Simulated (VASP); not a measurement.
# CsNdBr4 (F-43m) in VASP: further runs

Runs on CsNdBr4. Level: PBE. Tasks: relaxation of cell and atoms.

All numbers are computed with VASP 6.6.1; they aren't measurements. Logs are shortened: lines on timing, memory, paths and dates and some standing lists are left out, and cuts for length are marked.

### Step 1. The cell of the first run

The structure is cubic, space group F-43m (No. 216). The conventional cell has a = 9.280 Å, b = 9.280 Å, c = 9.280 Å, α = 90.00°, β = 90.00°, γ = 90.00°. Within 5.1 Å of Cs (site symmetry -43m) lie 12 Br at 3.85 Å and 4 Nd at 4.02 Å. Nd (site symmetry -43m) has 12 Br at 3.85 Å and 4 Cs at 4.02 Å within 5.1 Å. Within 4.3 Å of Br (site symmetry 3m) lie 6 Br at 3.28 to 3.29 Å and 3 Nd at 3.85 Å and 3 Cs at 3.85 Å.

The cell was built from a structure type or drawn by symmetry, and may not be a known phase.

### Step 2. Relaxation of cell and atoms, PBE

Input file INCAR:

```
PREC = Accurate
ENCUT = 500
EDIFF = 1E-7
ISMEAR = 0
SIGMA = 0.1
LREAL = F
LASPH = T
NELM = 200
ALGO = Normal
ISIF = 3
LWAVE = F
LCHARG = F
GGA = PE
IBRION = 2
NSW = 100
EDIFFG = -0.01
GGA_COMPAT = F
NELMIN = 4
LMAXMIX = 6
```

Input file KPOINTS:

```
Automatic mesh
0
Gamma
  8 8 8
```

Input file POSCAR:

```
CsNdBr4
1.0
    0.0000000000      4.6402431869      4.6402431869
    4.6402431869      0.0000000000      4.6402431869
    4.6402431869      4.6402431869      0.0000000000
Cs Nd Br
1 1 4
Direct
    0.7500000000      0.7500000000      0.7500000000
    0.0000000000      0.0000000000      0.0000000000
    0.8754895104      0.3748368299      0.3748368299
    0.3748368299      0.3748368299      0.3748368299
    0.3748368299      0.8754895104      0.3748368299
    0.3748368299      0.3748368299      0.8754895104
```

Potentials or basis: VASP PAW PBE potentials, release 64 (Cs_sv, Nd_3, Br), 4f in core.

Run with:

```bash
$ cat potpaw_PBE.64/Cs_sv/POTCAR potpaw_PBE.64/Nd_3/POTCAR potpaw_PBE.64/Br/POTCAR > POTCAR
$ mpirun -np 1 vasp_std > vasp.out
```

OUTCAR:

```text
PREC = Accurate
   ENCUT = 500
   EDIFF = 1E-7
   ISMEAR = 0
   LREAL = F
   LASPH = T
   NELM = 200
   ISIF = 3
   GGA = PE
   IBRION = 2
   NSW = 100
   EDIFFG = -0.01
   NELMIN = 4

 ion  position               nearest neighbor table
   1  0.750  0.750  0.750-
   2  0.000  0.000  0.000-
   3  0.875  0.375  0.375-
   4  0.375  0.375  0.375-
   5  0.375  0.875  0.375-
   6  0.375  0.375  0.875-

  LATTYP: Found a face centered cubic cell.
 ALAT       =     9.2804863738

  Lattice vectors:

 A1 = (   0.0000000000,   4.6402431869,   4.6402431869)
 A2 = (   4.6402431869,   0.0000000000,   4.6402431869)
 A3 = (   4.6402431869,   4.6402431869,   0.0000000000)

Analysis of symmetry for initial positions (statically):
=====================================================================
 Subroutine PRICEL returns:
 Original cell was already a primitive cell.

 Routine SETGRP: Setting up the symmetry group for a
 face centered cubic supercell.

 Subroutine GETGRP returns: Found 24 space group operations
 (whereof 24 operations were pure point group operations)
 out of a pool of 48 trial point group operations.

The static configuration has the point symmetry T_d .

Analysis of symmetry for dynamics (positions and initial velocities):
=====================================================================
 Subroutine PRICEL returns:
 Original cell was already a primitive cell.

 Routine SETGRP: Setting up the symmetry group for a
 face centered cubic supercell.

 Subroutine GETGRP returns: Found 24 space group operations
 (whereof 24 operations were pure point group operations)
 out of a pool of 48 trial point group operations.

The dynamic configuration has the point symmetry T_d .

 Subroutine INISYM returns: Found 24 space group operations
 (whereof 24 operations are pure point group operations),
 and found     1 'primitive' translations

----------------------------------------------------------------------------------------

                                     Primitive cell

  volume of cell :     199.8261

  direct lattice vectors                    reciprocal lattice vectors
     0.000000000  4.640243187  4.640243187    -0.107752973  0.107752973  0.107752973
     4.640243187  0.000000000  4.640243187     0.107752973 -0.107752973  0.107752973
     4.640243187  4.640243187  0.000000000     0.107752973  0.107752973 -0.107752973

  length of vectors
     6.562294848  6.562294848  6.562294848     0.186633624  0.186633624  0.186633624

  position of ions in fractional coordinates (direct lattice)
     0.750000000  0.750000000  0.750000000
     0.000000000  0.000000000  0.000000000
     0.875489510  0.374836830  0.374836830
     0.374836830  0.374836830  0.374836830
     0.374836830  0.875489510  0.374836830
     0.374836830  0.374836830  0.875489510

  ion indices of the primitive-cell ions
   primitive index   ion index
                 1           1
                 2           2
                 3           3
                 4           4
                 5           5
                 6           6

----------------------------------------------------------------------------------------

 KPOINTS: Automatic mesh

Automatic generation of k-mesh.
 Grid dimensions read from file:
 generate k-points for:    8    8    8

 Generating k-lattice:

  Cartesian coordinates                     Fractional coordinates (reciprocal lattice)
    -0.013469122  0.013469122  0.013469122     0.125000000  0.000000000  0.000000000
     0.013469122 -0.013469122  0.013469122     0.000000000  0.125000000  0.000000000
     0.013469122  0.013469122 -0.013469122     0.000000000  0.000000000  0.125000000

  Length of vectors
     0.023329203  0.023329203  0.023329203

  Shift w.r.t. Gamma in fractional coordinates (k-lattice)
     0.000000000  0.000000000  0.000000000

 Subroutine IBZKPT returns following result:
 ===========================================

 Found     29 irreducible k-points:

 Following reciprocal coordinates:
            Coordinates               Weight
  0.000000  0.000000  0.000000      1.000000
  0.125000  0.000000  0.000000      8.000000
  0.250000  0.000000  0.000000      8.000000
  0.375000  0.000000  0.000000      8.000000
  0.500000  0.000000  0.000000      4.000000
  0.125000  0.125000  0.000000      6.000000
[... 16 lines left out ...]
  0.500000  0.250000  0.125000     48.000000
 -0.375000  0.250000  0.125000     24.000000
 [... further k-points ...]
   k-points           NKPTS =     29   k-points in BZ     NKDIM =     29   number of bands    NBANDS=     28
   number of dos      NEDOS =    301   number of ions     NIONS =      6
   total plane-waves  NPLWV = 110592
   dimension x,y,z NGX =    48 NGY =   48 NGZ =   48
   dimension x,y,z NGXF=    96 NGYF=   96 NGZF=   96
   ions per type =               1   1   4
   NGX,Y,Z   is equivalent  to a cutoff of  12.16, 12.16, 12.16 a.u.
   NGXF,Y,Z  is equivalent  to a cutoff of  24.32, 24.32, 24.32 a.u.
 SYSTEM =  unknown system
   PREC   = accura    normal or accurate (medium, high low for compatibility)
   ISTART =      0    job   : 0-new  1-cont  2-samecut
   ICHARG =      2    charge: 1-file 2-atom 10-const
   ISPIN  =      1    spin polarized calculation?
   LNONCOLLINEAR =      F non collinear calculations
   LSORBIT =      F    spin-orbit coupling
   LASPH  =      T    aspherical Exc in radial PAW
   ENCUT  =  500.0 eV  36.75 Ry    6.06 a.u.  11.96 11.96 11.96*2*pi/ulx,y,z
   NELM   =    200;   NELMIN=  4; NELMDL= -5     # of ELM steps
   EDIFF  = 0.1E-06   stopping-criterion for ELM
   LREAL  =      F    real-space projection
   EDIFFG = -.1E-01   stopping-criterion for IOM
   NSW    =    100    number of steps for IOM
   IBRION =      2    ionic relax: 0-MD 1-quasi-New 2-CG
   NFREE  =      1    steps in history (QN), initial steepest desc. (CG)
   ISIF   =      3    stress and relaxation
   ISYM   =      2    0-nonsym 1-usesym 2-fastsym
   POTIM  = 0.5000    time-step for ionic-motion
   TEBEG  =    0.0;   TEEND  =   0.0 temperature during run
   PSTRESS=    0.0 pullay stress
   NELECT =      48.0000    total number of electrons
   NUPDOWN=      -1.0000    fix difference up-down
   EMIN   =  10.00;   EMAX   =-10.00  energy-range for DOS
   EFERMI =   0.00;   METHOD = LEGACY
   ISMEAR =     0;   SIGMA  =   0.10  broadening in eV -4-tet -1-fermi 0-gaus
   EFERMI_NEDOS =   21; number of points for ismear=-14 and -15
   IALGO  =     38    algorithm
   IMIX   =      4    mixing-type and parameters
     AMIX     =   0.40;   BMIX     =  1.00
     AMIX_MAG =   1.60;   BMIX_MAG =  1.00
  volume/ion in A,a.u.               =      33.30       224.75
  Fermi-wavevector in a.u.,A,eV,Ry     =   1.017664  1.923107 14.090744  1.035640
  Thomas-Fermi vector in A             =   2.151078
   LORBIT       =      0    0 simple, 1 ext, 2 COOP (PROOUT), +10 PAW based schemes
   GGA     = PE    functional components
   LHFCALC =     F    Hartree Fock is set to
   AEXX    =    0.0000 exact exchange contribution
   IVDW    =     0    specifies the selected vdW correction
   LEPSILON=     F    determine dielectric tensor
   LRPA    =     F    only Hartree local field effects (RPA)
 conjugate gradient relaxation of ions
 non-spin polarized calculation
 Gauss-broadening in eV      SIGMA  =   0.10
  energy-cutoff  :      500.00
  volume of cell :      199.83
 maximum number of plane-waves:      5104
   NGX = 23   NGY = 23   NGZ = 23

 number of electron      47.9999989 magnetization

 Free energy of the ion-electron system (eV)
  ---------------------------------------------------
  ext. energy  EPLUGINS =         0.00000000
  ---------------------------------------------------
  free energy    TOTEN  =       -15.15848610 eV

  energy without entropy =      -15.13083424  energy(sigma->0) =      -15.14466017

 E-fermi :   2.7565     XC(G=0):  -8.7152

 val. band max:        2.7534494977   @ k =  -0.1250   0.1250   0.0000
 cond. band min:       2.7623529267   @ k =   0.5000   0.1250   0.0000
 fundamental gap:      0.0089034290
 Fermi energy:         2.7565460761

 k-point     1 :       0.0000    0.0000    0.0000
  band No.  band energies     occupation
      1     -38.3692      2.00000
      2     -19.6942      2.00000
      3     -19.2898      2.00000
      4     -19.2898      2.00000
      5     -19.2898      2.00000
      6     -12.3766      2.00000
[... 20 lines left out ...]
     27       3.1328      0.00000
     28       3.1328      0.00000

 k-point     2 :       0.1250    0.0000    0.0000
  band No.  band energies     occupation
      1     -38.3692      2.00000
      2     -19.6955      2.00000
      3     -19.2898      2.00000
      4     -19.2898      2.00000
      5     -19.2884      2.00000
      6     -12.3506      2.00000
[... 20 lines left out ...]
     27       3.1621      0.00000
     28       3.1621      0.00000

 k-point     3 :       0.2500    0.0000    0.0000
  band No.  band energies     occupation
      1     -38.3692      2.00000
      2     -19.6986      2.00000
      3     -19.2899      2.00000
      4     -19.2899      2.00000
      5     -19.2850      2.00000
      6     -12.2789      2.00000
[... 20 lines left out ...]
     27       3.2161      0.00000
     28       3.4921      0.00000

 k-point     4 :       0.3750    0.0000    0.0000
  band No.  band energies     occupation
      1     -38.3692      2.00000
      2     -19.7016      2.00000
      3     -19.2900      2.00000
      4     -19.2900      2.00000
      5     -19.2818      2.00000
      6     -12.1862      2.00000
[... 578 lines left out ...]
     27       3.1969      0.00000
     28       3.4657      0.00000

 k-point    23 :       0.5000    0.2500    0.1250
  band No.  band energies     occupation
      1     -38.3692      2.00000
      2     -19.7032      2.00000
      3     -19.2909      2.00000
      4     -19.2902      2.00000
      5     -19.2791      2.00000
      6     -12.1160      2.00000
[... 20 lines left out ...]
     27       3.2259      0.00000
     28       3.4018      0.00000

 k-point    24 :      -0.3750    0.2500    0.1250
  band No.  band energies     occupation
      1     -38.3692      2.00000
      2     -19.7042      2.00000
      3     -19.2911      2.00000
      4     -19.2902      2.00000
      5     -19.2779      2.00000
      6     -12.0598      2.00000
[... 20 lines left out ...]
     27       3.2589      0.00000
     28       3.3324      0.00000

 [... further k-points ...]
[... 5 lines left out ...]
  --------------------------------------------------------------------------------------
  -------------------------------------------------------------------------------------
  Total        0.0194665      0.0194665      0.0194665      0.0000000     -0.0000000     -0.0000000
  in kB        0.1560798      0.1560798      0.1560798      0.0000000     -0.0000000     -0.0000000
  external PRESSURE =       0.1560798 kB  Pullay stress =       0.0000000 kB

 VOLUME and BASIS-vectors are now :
 -----------------------------------------------------------------------------
  energy-cutoff  :      500.00
  volume of cell :      199.83
      direct lattice vectors                 reciprocal lattice vectors
     0.000000000  4.640243187  4.640243187    -0.107752973  0.107752973  0.107752973
     4.640243187  0.000000000  4.640243187     0.107752973 -0.107752973  0.107752973
     4.640243187  4.640243187  0.000000000     0.107752973  0.107752973 -0.107752973

 POSITION                                       TOTAL-FORCE (eV/Angst)
 -----------------------------------------------------------------------------------
      6.96036      6.96036      6.96036         0.000000     -0.000000     -0.000000
      0.00000      0.00000      0.00000         0.000000     -0.000000     -0.000000
      3.47867      5.80182      5.80182        -0.002763      0.002763      0.002763
      3.47867      3.47867      3.47867        -0.002763     -0.002763     -0.002763
      5.80182      3.47867      5.80182         0.002763     -0.002763      0.002763
      5.80182      5.80182      3.47867         0.002763      0.002763     -0.002763
 -----------------------------------------------------------------------------------
    total drift:                               -0.000001     -0.000001     -0.000001

  FREE ENERGIE OF THE ION-ELECTRON SYSTEM (eV)
  ---------------------------------------------------
  free  energy   TOTEN  =       -15.1584861019 eV

  energy  without entropy=      -15.1308342358  energy(sigma->0) =      -15.14466017

 reached required accuracy - stopping structural energy minimisation
```

Run time: 3.7 min. Hardware: 1 thread of Intel Xeon Platinum 8259CL at 2.50GHz (Skylake/Cascade Lake), shared host; peak memory 0.42 GiB.

What came out:

- Free energy: -15.1585 eV
- Pressure after relaxing: 0.0 GPa
- Largest force after relaxing: 0.005 eV/Å
- Band gap on the k mesh: zero (bands 24 and 25 overlap by 0.13 eV)

Forces in eV/Å, atoms in the order of the input:
```
Cs   0.000  0.000  0.000
Nd   0.000  0.000  0.000
Br  -0.003  0.003  0.003
Br  -0.003 -0.003 -0.003
Br   0.003 -0.003  0.003
Br   0.003  0.003 -0.003
```

Final structure:
```
CELL_PARAMETERS angstrom
0.00000 4.64024 4.64024
4.64024 0.00000 4.64024
4.64024 4.64024 0.00000
ATOMIC_POSITIONS crystal
Cs 0.75000 0.75000 0.75000
Nd 0.00000 0.00000 0.00000
Br 0.87549 0.37484 0.37484
Br 0.37484 0.37484 0.37484
Br 0.37484 0.87549 0.37484
Br 0.37484 0.37484 0.87549
```

Levels at points of the mesh, in eV from the Fermi level:
| k point | band 20 | band 21 | band 22 | band 23 | band 24 | band 25 | band 26 | band 27 | band 28 |
| --- | --- | --- | --- | --- | --- | --- | --- | --- | --- |
| (0.00, 0.00, 0.00) | -1.03 | -1.03 | -0.16 | 0.08 | 0.08 | 0.08 | 0.38 | 0.38 | 0.38 |
| (0.50, 0.00, 0.00) | -2.50 | -2.09 | -1.01 | -0.16 | -0.16 | -0.05 | 0.62 | 0.63 | 0.68 |
| (0.50, 0.50, 0.00) | -2.51 | -2.32 | -2.32 | -0.25 | -0.25 | 0.18 | 0.28 | 0.28 | 0.35 |

Caveat: the relaxation stopped at its first step, so nothing moved; spin-orbit coupling is left out, which moves the levels of the heavy elements; the 4f electrons are frozen in the core, so they carry no moment and show no levels; the run has no spin polarisation.

### Step 3. Relaxation of cell and atoms, PBE

This run uses another cell than the first one, of 36.59 Å³/atom.

Input file INCAR:

```
PREC     = Accurate       # precision mode
ENCUT    = 500            # plane-wave cutoff, eV
EDIFF    = 1E-7           # SCF threshold, eV
ISMEAR   = 0              # smearing method
SIGMA    = 0.1            # smearing width, eV
LREAL    = False          # projectors in reciprocal space
LASPH    = True           # aspherical terms in the spheres
NELM     = 200            # most SCF steps
ALGO     = Normal         # electronic algorithm
ISIF     = 3              # what is computed and relaxed
LWAVE    = False          # write WAVECAR
LCHARG   = False          # write CHGCAR
GGA      = PE             # functional
IBRION   = 2              # ionic algorithm
NSW      = 100            # ionic steps
EDIFFG   = -0.01          # ionic threshold
GGA_COMPAT= False        
NELMIN   = 4            
LMAXMIX  = 6              # l up to which the mixer works
```

Input file KPOINTS:

```
regular mesh
0
Gamma
  8 8 8
```

Input file POSCAR:

```
CsNdBr4
1.0
    0.0000000000      4.7880318200      4.7880318200
    4.7880318200      0.0000000000      4.7880318200
    4.7880318200      4.7880318200      0.0000000000
Cs Nd Br
1 1 4
Direct
    0.7500000000      0.7500000000      0.7500000000
    0.0000000000      0.0000000000      0.0000000000
    0.8754549900      0.3748483400      0.3748483400
    0.3748483400      0.3748483400      0.3748483400
    0.3748483400      0.8754549900      0.3748483400
    0.3748483400      0.3748483400      0.8754549900
```

Potentials or basis: VASP PAW PBE potentials, release 64 (Cs_sv, Nd_3, Br), 4f in core.

Run with:

```bash
$ cat potpaw_PBE.64/Cs_sv/POTCAR potpaw_PBE.64/Nd_3/POTCAR potpaw_PBE.64/Br/POTCAR > POTCAR
$ mpirun -np 1 vasp_std > vasp.out
```

It took 14 min on 1 thread of Intel Xeon Platinum 8259CL at 2.50GHz (Skylake/Cascade Lake), shared host; peak memory 0.49 GiB.

It converged, with:

| Property | Result |
| --- | --- |
| Free energy | -15.1594 eV |
| Relaxed volume | 33.33 Å³/atom |
| Relaxed cell | a = 6.564 Å, b = 6.564 Å, c = 6.564 Å, α = 60.00°, β = 60.00°, γ = 60.00° |
| Space group after relaxing (to 0.1 Å) | F-43m (No. 216) |
| Energy gained by relaxing | 20.5 meV/atom |
| Ionic steps | 4 |
| Pressure after relaxing | 0.0 GPa |
| Band gap on the k mesh | zero (bands 24 and 25 overlap by 0.13 eV) |

Step by step:
```csv
step,energy change (eV),largest force (eV/Å),pressure (GPa),volume (Å³)
1,0.0000,0.0113,-1.84,219.53
2,-0.1077,0.0031,-0.72,206.45
3,-0.1227,0.0011,-0.06,200.48
4,-0.1228,0.0014,0.00,199.96
```

Final structure:
```
Cs Nd Br
1.0
     0.00000    4.64126    4.64126
     4.64126    0.00000    4.64126
     4.64126    4.64126    0.00000
Cs Nd Br
1 1 4
Direct
  0.75000 0.75000 0.75000
  0.00000 0.00000 0.00000
  0.87561 0.37480 0.37480
  0.37480 0.37480 0.37480
  0.37480 0.87561 0.37480
  0.37480 0.37480 0.87561
```

Levels at points of the mesh, in eV from the Fermi level:
| k point | band 20 | band 21 | band 22 | band 23 | band 24 | band 25 | band 26 | band 27 | band 28 |
| --- | --- | --- | --- | --- | --- | --- | --- | --- | --- |
| (0.00, 0.00, 0.00) | -1.03 | -1.03 | -0.16 | 0.08 | 0.08 | 0.08 | 0.38 | 0.38 | 0.38 |
| (0.50, 0.00, 0.00) | -2.49 | -2.08 | -1.01 | -0.16 | -0.16 | -0.05 | 0.62 | 0.62 | 0.68 |
| (0.50, 0.50, 0.00) | -2.51 | -2.32 | -2.32 | -0.25 | -0.25 | 0.18 | 0.28 | 0.28 | 0.35 |

Caveat: spin-orbit coupling is left out, which moves the levels of the heavy elements; the 4f electrons are frozen in the core, so they carry no moment and show no levels; the run has no spin polarisation. Spin polarisation is off, so any magnetic state and its effect on volume and gap are missing.
